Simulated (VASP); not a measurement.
# CdTe (R3m) in VASP: single point with PBE

Aim: the single point of CdTe with PBE.

Everything below comes from runs of VASP 6.6.1. Logs are shortened: lines on timing, memory, paths and dates and some standing lists are left out, and cuts for length are marked.

**1. The cell of the first run**

The structure is trigonal, space group R3m (No. 160). Conventional cell: a = 4.594 Å, b = 4.594 Å, c = 11.169 Å, α = 90.00°, β = 90.00°, γ = 120.00°. Cd (site symmetry 3m) has 4 Te at 2.80 to 2.81 Å within 3.7 Å. Within 3.7 Å of Te (site symmetry 3m) lie 4 Cd at 2.80 to 2.81 Å.

**2. Single point, PBE**

The input, INCAR:

```
SYSTEM = CdTe
ALGO = Normal
EDIFF = 1E-6
ENCUT = 500
GGA = PE
GGA_COMPAT = .False.
ISIF = 2
ISMEAR = 0
LASPH = .True.
LCHARG = .True.
LELF = .True.
LREAL = .False.
LVHAR = .True.
LWAVE = .False.
NBANDS = 16
NELM = 120
PREC = Accurate
SIGMA = 0.01
```

The input, KPOINTS:

```
k-points
0
Gamma
  8 8 8
  0 0 0
```

The input, POSCAR:

```
CdTe
1.0
   -0.0162025000      3.2323987500      3.2323987500
    3.2323987500     -0.0162025000      3.2323987500
    3.2323987500      3.2323987500     -0.0162025000
Cd Te
1 1
Direct
   -0.0005496727     -0.0005496727     -0.0005496727
    0.2505496727      0.2505496727      0.2505496727
```

Potentials or basis: VASP PAW PBE potentials, release 64 (Cd, Te).

On the command line:

```bash
$ cat potpaw_PBE.64/Cd/POTCAR potpaw_PBE.64/Te/POTCAR > POTCAR
$ mpirun -np 1 vasp_std > vasp.out
```

OUTCAR:

```text
SYSTEM = CdTe
   EDIFF = 1E-6
   ENCUT = 500
   GGA = PE
   ISIF = 2
   ISMEAR = 0
   LASPH = .True.
   LREAL = .False.
   NELM = 120
   PREC = Accurate

 ion  position               nearest neighbor table
   1  0.999  0.999  0.999-   2 2.80   2 2.81   2 2.81   2 2.81
   2  0.251  0.251  0.251-   1 2.80   1 2.81   1 2.81   1 2.81

  LATTYP: Found a trigonal (rhomboedric) cell.
 ALAT       =     4.5713308652
 COS(alpha) =     0.4949812504

  Lattice vectors:

 A1 = (  -0.0162025000,   3.2323987500,   3.2323987500)
 A2 = (   3.2323987500,  -0.0162025000,   3.2323987500)
 A3 = (   3.2323987500,   3.2323987500,  -0.0162025000)

Analysis of symmetry for initial positions (statically):
=====================================================================
 Subroutine PRICEL returns:
 Original cell was already a primitive cell.

 Routine SETGRP: Setting up the symmetry group for a
 trigonal (rhombohedral) supercell.

 Subroutine GETGRP returns: Found  6 space group operations
 (whereof  6 operations were pure point group operations)
 out of a pool of 12 trial point group operations.

The static configuration has the point symmetry C_3v.

Analysis of symmetry for dynamics (positions and initial velocities):
=====================================================================
 Subroutine PRICEL returns:
 Original cell was already a primitive cell.

 Routine SETGRP: Setting up the symmetry group for a
 trigonal (rhombohedral) supercell.

 Subroutine GETGRP returns: Found  6 space group operations
 (whereof  6 operations were pure point group operations)
 out of a pool of 12 trial point group operations.

The dynamic configuration has the point symmetry C_3v.

 Subroutine INISYM returns: Found  6 space group operations
 (whereof  6 operations are pure point group operations),
 and found     1 'primitive' translations

----------------------------------------------------------------------------------------

                                     Primitive cell

  volume of cell :      68.0547

  direct lattice vectors                    reciprocal lattice vectors
    -0.016202500  3.232398750  3.232398750    -0.153525681  0.154299110  0.154299110
     3.232398750 -0.016202500  3.232398750     0.154299110 -0.153525681  0.154299110
     3.232398750  3.232398750 -0.016202500     0.154299110  0.154299110 -0.153525681

  length of vectors
     4.571330865  4.571330865  4.571330865     0.266808106  0.266808106  0.266808106

  position of ions in fractional coordinates (direct lattice)
     0.999450327  0.999450327  0.999450327
     0.250549673  0.250549673  0.250549673

  ion indices of the primitive-cell ions
   primitive index   ion index
                 1           1
                 2           2

----------------------------------------------------------------------------------------

 KPOINTS: k-points

Automatic generation of k-mesh.
 Grid dimensions read from file:
 generate k-points for:    8    8    8

 Generating k-lattice:

  Cartesian coordinates                     Fractional coordinates (reciprocal lattice)
    -0.019190710  0.019287389  0.019287389     0.125000000  0.000000000  0.000000000
     0.019287389 -0.019190710  0.019287389     0.000000000  0.125000000  0.000000000
     0.019287389  0.019287389 -0.019190710     0.000000000  0.000000000  0.125000000

  Length of vectors
     0.033351013  0.033351013  0.033351013

  Shift w.r.t. Gamma in fractional coordinates (k-lattice)
     0.000000000  0.000000000  0.000000000

 Subroutine IBZKPT returns following result:
 ===========================================

 Found     65 irreducible k-points:

 Following reciprocal coordinates:
            Coordinates               Weight
  0.000000  0.000000  0.000000      1.000000
  0.125000 -0.000000 -0.000000      6.000000
  0.250000 -0.000000 -0.000000      6.000000
  0.375000  0.000000 -0.000000      6.000000
  0.500000 -0.000000 -0.000000      3.000000
  0.125000  0.125000 -0.000000      6.000000
[... 16 lines left out ...]
  0.250000  0.125000  0.125000      6.000000
  0.375000  0.125000  0.125000      6.000000
 [... further k-points ...]
   k-points           NKPTS =     65   k-points in BZ     NKDIM =     65   number of bands    NBANDS=     16
   number of dos      NEDOS =    301   number of ions     NIONS =      2
   total plane-waves  NPLWV =  46656
   dimension x,y,z NGX =    36 NGY =   36 NGZ =   36
   dimension x,y,z NGXF=    72 NGYF=   72 NGZF=   72
   ions per type =               1   1
   NGX,Y,Z   is equivalent  to a cutoff of  13.09, 13.09, 13.09 a.u.
   NGXF,Y,Z  is equivalent  to a cutoff of  26.18, 26.18, 26.18 a.u.
 SYSTEM =  CdTe
   PREC   = accura    normal or accurate (medium, high low for compatibility)
   ISTART =      0    job   : 0-new  1-cont  2-samecut
   ICHARG =      2    charge: 1-file 2-atom 10-const
   ISPIN  =      1    spin polarized calculation?
   LNONCOLLINEAR =      F non collinear calculations
   LSORBIT =      F    spin-orbit coupling
   LASPH  =      T    aspherical Exc in radial PAW
   ENCUT  =  500.0 eV  36.75 Ry    6.06 a.u.   8.33  8.33  8.33*2*pi/ulx,y,z
   NELM   =    120;   NELMIN=  2; NELMDL= -5     # of ELM steps
   EDIFF  = 0.1E-05   stopping-criterion for ELM
   LREAL  =      F    real-space projection
   EDIFFG = 0.1E-04   stopping-criterion for IOM
   NSW    =      0    number of steps for IOM
   IBRION =     -1    ionic relax: 0-MD 1-quasi-New 2-CG
   NFREE  =      0    steps in history (QN), initial steepest desc. (CG)
   ISIF   =      2    stress and relaxation
   ISYM   =      2    0-nonsym 1-usesym 2-fastsym
   POTIM  = 0.5000    time-step for ionic-motion
   TEBEG  =    0.0;   TEEND  =   0.0 temperature during run
   PSTRESS=    0.0 pullay stress
   NELECT =      18.0000    total number of electrons
   NUPDOWN=      -1.0000    fix difference up-down
   EMIN   =  10.00;   EMAX   =-10.00  energy-range for DOS
   EFERMI =   0.00;   METHOD = LEGACY
   ISMEAR =     0;   SIGMA  =   0.01  broadening in eV -4-tet -1-fermi 0-gaus
   EFERMI_NEDOS =   21; number of points for ismear=-14 and -15
   IALGO  =     38    algorithm
   IMIX   =      4    mixing-type and parameters
     AMIX     =   0.40;   BMIX     =  1.00
     AMIX_MAG =   1.60;   BMIX_MAG =  1.00
  volume/ion in A,a.u.               =      34.03       229.63
  Fermi-wavevector in a.u.,A,eV,Ry     =   1.050864  1.985844 15.025109  1.104314
  Thomas-Fermi vector in A             =   2.185884
   LORBIT       =      0    0 simple, 1 ext, 2 COOP (PROOUT), +10 PAW based schemes
   GGA     = PE    functional components
   LHFCALC =     F    Hartree Fock is set to
   AEXX    =    0.0000 exact exchange contribution
   IVDW    =     0    specifies the selected vdW correction
   LEPSILON=     F    determine dielectric tensor
   LRPA    =     F    only Hartree local field effects (RPA)
 non-spin polarized calculation
 Gauss-broadening in eV      SIGMA  =   0.01
  energy-cutoff  :      500.00
  volume of cell :       68.05
 maximum number of plane-waves:      1765
 NGX is ok and might be reduce to    36
   NGX = 17   NGY = 17   NGZ = 17

 number of electron      17.9999997 magnetization

 Free energy of the ion-electron system (eV)
  ---------------------------------------------------
  ext. energy  EPLUGINS =         0.00000000
  ---------------------------------------------------
  free energy    TOTEN  =        -4.77505886 eV

  energy without entropy =       -4.77505886  energy(sigma->0) =       -4.77505886

 E-fermi :   2.4543     XC(G=0):  -8.5850

 val. band max:        2.3724183198   @ k =   0.0000   0.0000   0.0000
 cond. band min:       3.1176950447   @ k =   0.0000   0.0000   0.0000
 fundamental gap:      0.7452767250
 Fermi energy:         2.4543483397

 k-point     1 :       0.0000    0.0000    0.0000
  band No.  band energies     occupation
      1      -8.8268      2.00000
      2      -5.9396      2.00000
      3      -5.9396      2.00000
      4      -5.9371      2.00000
      5      -5.6783      2.00000
      6      -5.6783      2.00000
[... 8 lines left out ...]
     15      11.7045      0.00000
     16      11.7045      0.00000

 k-point     2 :       0.1250   -0.0000   -0.0000
  band No.  band energies     occupation
      1      -8.7687      2.00000
      2      -5.9284      2.00000
      3      -5.9266      2.00000
      4      -5.8937      2.00000
      5      -5.6793      2.00000
      6      -5.6790      2.00000
[... 8 lines left out ...]
     15      10.9879      0.00000
     16      11.0176      0.00000

 k-point     3 :       0.2500   -0.0000   -0.0000
  band No.  band energies     occupation
      1      -8.6279      2.00000
      2      -5.9034      2.00000
      3      -5.9023      2.00000
      4      -5.7411      2.00000
      5      -5.6792      2.00000
      6      -5.6782      2.00000
[... 8 lines left out ...]
     15      10.7668      0.00000
     16      10.8341      0.00000

 k-point     4 :       0.3750    0.0000   -0.0000
  band No.  band energies     occupation
      1      -8.4884      2.00000
      2      -5.8824      2.00000
      3      -5.8822      2.00000
      4      -5.6743      2.00000
      5      -5.6725      2.00000
      6      -5.4885      2.00000
[... 8 lines left out ...]
     15      11.5467      0.00000
     16      11.6471      0.00000

 k-point     5 :       0.5000   -0.0000   -0.0000
  band No.  band energies     occupation
      1      -8.4318      2.00000
      2      -5.8754      2.00000
      3      -5.8752      2.00000
      4      -5.6706      2.00000
      5      -5.6684      2.00000
      6      -5.3295      2.00000
[... 8 lines left out ...]
     15      12.5903      0.00000
     16      12.7076      0.00000

 k-point     6 :       0.1250    0.1250   -0.0000
  band No.  band energies     occupation
      1      -8.7491      2.00000
      2      -5.9177      2.00000
      3      -5.9165      2.00000
      4      -5.8924      2.00000
      5      -5.6846      2.00000
      6      -5.6738      2.00000
[... 8 lines left out ...]
     15      10.9235      0.00000
     16      11.8398      0.00000

 k-point     7 :       0.2500    0.1250   -0.0000
  band No.  band energies     occupation
      1      -8.6360      2.00000
      2      -5.8990      2.00000
      3      -5.8907      2.00000
      4      -5.7866      2.00000
      5      -5.6807      2.00000
      6      -5.6699      2.00000
[... 8 lines left out ...]
     15      11.6484      0.00000
     16      11.7055      0.00000

 k-point     8 :       0.3750    0.1250   -0.0000
  band No.  band energies     occupation
      1      -8.4969      2.00000
      2      -5.8791      2.00000
      3      -5.8681      2.00000
      4      -5.7021      2.00000
      5      -5.6663      2.00000
      6      -5.5316      2.00000
[... 8 lines left out ...]
     15      11.5500      0.00000
     16      12.1759      0.00000

 k-point     9 :       0.5000    0.1250    0.0000
  band No.  band energies     occupation
      1      -8.4144      2.00000
      2      -5.8674      2.00000
      3      -5.8601      2.00000
      4      -5.6848      2.00000
      5      -5.6674      2.00000
      6      -5.3151      2.00000
[... 8 lines left out ...]
     15      12.1764      0.00000
     16      12.7223      0.00000
[... 172 lines left out ...]
 k-point    19 :       0.5000    0.3750   -0.0000
  band No.  band energies     occupation
      1      -8.3283      2.00000
      2      -5.8058      2.00000
      3      -5.7888      2.00000
      4      -5.7548      2.00000
      5      -5.6530      2.00000
      6      -5.2171      2.00000
[... 8 lines left out ...]
     15      13.1090      0.00000
     16      13.8494      0.00000

 k-point    20 :      -0.3750    0.3750    0.0000
  band No.  band energies     occupation
      1      -8.3220      2.00000
      2      -5.8245      2.00000
      3      -5.8004      2.00000
      4      -5.7250      2.00000
      5      -5.6644      2.00000
      6      -5.1443      2.00000
[... 8 lines left out ...]
     15      12.0044      0.00000
     16      14.7125      0.00000

 k-point    21 :       0.5000    0.5000   -0.0000
  band No.  band energies     occupation
      1      -8.3101      2.00000
      2      -5.7829      2.00000
      3      -5.7756      2.00000
      4      -5.7747      2.00000
      5      -5.6476      2.00000
      6      -5.1869      2.00000
[... 8 lines left out ...]
     15      13.1573      0.00000
     16      13.9048      0.00000

 k-point    22 :       0.1250    0.1250    0.1250
  band No.  band energies     occupation
      1      -8.7678      2.00000
      2      -5.9284      2.00000
      3      -5.9284      2.00000
      4      -5.8912      2.00000
      5      -5.6792      2.00000
      6      -5.6792      2.00000
[... 8 lines left out ...]
     15      10.9815      0.00000
     16      10.9815      0.00000

 k-point    23 :       0.2500    0.1250    0.1250
  band No.  band energies     occupation
      1      -8.6818      2.00000
      2      -5.9159      2.00000
      3      -5.9029      2.00000
      4      -5.8172      2.00000
      5      -5.6855      2.00000
      6      -5.6721      2.00000
[... 8 lines left out ...]
     15      10.9043      0.00000
     16      11.5192      0.00000

 k-point    24 :       0.3750    0.1250    0.1250
  band No.  band energies     occupation
      1      -8.5421      2.00000
      2      -5.8894      2.00000
      3      -5.8786      2.00000
      4      -5.6889      2.00000
      5      -5.6868      2.00000
      6      -5.6044      2.00000
[... 8 lines left out ...]
     15      11.3154      0.00000
     16      12.2200      0.00000

 [... further k-points ...]

------------------------ aborting loop because EDIFF is reached ----------------------------------------

  FORCE on cell =-STRESS in cart. coord.  units (eV):
  Direction    XX          YY          ZZ          XY          YZ          ZX
  --------------------------------------------------------------------------------------
  -------------------------------------------------------------------------------------
  Total        1.1497969      1.1497969      1.1497969      0.0381066      0.0381066      0.0381066
  in kB       27.0690998     27.0690998     27.0690998      0.8971244      0.8971244      0.8971244
  external PRESSURE =      27.0690998 kB  Pullay stress =       0.0000000 kB

 VOLUME and BASIS-vectors are now :
 -----------------------------------------------------------------------------
  energy-cutoff  :      500.00
  volume of cell :       68.05
      direct lattice vectors                 reciprocal lattice vectors
    -0.016202500  3.232398750  3.232398750    -0.153525681  0.154299110  0.154299110
     3.232398750 -0.016202500  3.232398750     0.154299110 -0.153525681  0.154299110
     3.232398750  3.232398750 -0.016202500     0.154299110  0.154299110 -0.153525681

 POSITION                                       TOTAL-FORCE (eV/Angst)
 -----------------------------------------------------------------------------------
      6.44505      6.44505      6.44505        -0.000303     -0.000303     -0.000303
      1.61569      1.61569      1.61569         0.000303      0.000303      0.000303
 -----------------------------------------------------------------------------------
    total drift:                               -0.000130     -0.000130     -0.000130

  FREE ENERGIE OF THE ION-ELECTRON SYSTEM (eV)
  ---------------------------------------------------
  free  energy   TOTEN  =        -4.7750588596 eV

  energy  without entropy=       -4.7750588596  energy(sigma->0) =       -4.77505886
```

It took 42 s on 1 thread of Intel Xeon 8481C, shared host; peak memory 0.25 GiB.

What came out:

| Quantity | Value |
| --- | --- |
| Free energy | -4.7751 eV |
| Pressure | 2.7 GPa |
| Band gap on the k mesh | 0.75 eV |

Stress tensor (GPa, compression positive):
```
2.71 0.09 0.09
0.09 2.71 0.09
0.09 0.09 2.71
```

Caveat: semilocal functionals underestimate gaps, and a narrow one can read as zero; spin-orbit coupling is left out, which moves the levels of the heavy elements.
